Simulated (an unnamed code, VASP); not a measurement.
# Two plane-wave programs on BaTe

```
Ba Te
1.0
     0.00000    3.53239    3.53239
     3.53239    0.00000    3.53239
     3.53239    3.53239    0.00000
Ba Te
1 1
Direct
  0.00000 0.00000 0.00000
  0.50000 0.50000 0.50000
```

Alike in both runs: task single point; functional HSE06; k mesh 4 × 4 × 4; no spin polarisation.

|  | VASP | unnamed code |
| --- | --- | --- |
| version | VASP 6.6.1 | unnamed code |
| potentials or method | VASP PAW PBE potentials, release 64 (Ba_sv, Te) | plane waves, PAW |
| plane-wave cutoff (eV) | 520 | 420 |
| occupations | gaussian, width 0.01 eV | fixed |
| valence electrons in the cell | 16 | 26 |

```csv
,VASP,unnamed code,unnamed code less VASP
gap on the k mesh at the Fermi level (eV),2.30,2.35,+0.049
pressure (GPa),0.0,-0.2,-0.20
```

VASP's potentials hold 16 valence electrons a cell and the unnamed code's 26, so a difference there can come from the potentials and not from the codes. The unnamed code's warnings: stress exchange threshold loose, stress scf threshold loose.

Spin-orbit coupling is off throughout.

Cost of the runs:

- unnamed code: 25 s of wall time on 4 threads of an Arm Neoverse V1, started by `dft run input.yaml --threads 4 --pin off --max-ram 3686MiB --backend cpu --events-out ev --progress --plain --runs-dir out`.

Each time is that of a single run on a host shared with other jobs, which can slow it. A time includes anything else that the run computed. The unnamed code was a development build. These times show the scale of the cost.
